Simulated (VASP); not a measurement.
## GaP: single point with PBE+D3(BJ)

The system is GaP, a slab with vacuum.

```
Ga P
1.0
     3.83700    0.00000    0.00000
    -1.91850    3.32294    0.00000
     0.00000    0.00000   28.00000
Ga P
1 1
Direct
  0.33333 0.66667 0.50511
  0.66667 0.33333 0.49489
```

* Program: VASP 6.6.1
* Task: single point
* Functional: PBE
* Dispersion: D3(BJ)
* Potentials or basis: VASP PAW PBE potentials, release 64 (Ga_d, P)
* Cutoff: 400 eV
* k mesh: 9 × 9 × 1
* Occupations: gaussian, width 0.02 eV
* Spin: no spin polarisation

| Property | Result |
| --- | --- |
| Largest force | 0.155 eV/Å |
| Band gap on the k mesh | 1.92 eV (least direct gap 2.30 eV) |
| Dispersion energy per atom | -0.133 eV |

Forces in eV/Å, atoms in the order of the input:
```
Ga   0.000  0.000  0.155
P    0.000  0.000 -0.155
```

Levels at points of the mesh, in eV from the valence-band top:
```
           k point  band 5  band 6  band 7  band 8  band 9  band 10  band 11  band 12  band 13  band 14
(0.00, 0.00, 0.00)  -14.43  -11.26   -2.34   -0.53   -0.53     1.92     3.96     4.85     4.85     5.07
```

Wall time 110 s on 1 thread of Intel(R) Xeon(R) Processor (Emerald Rapids) (shared host), peak memory 0.4 GiB.
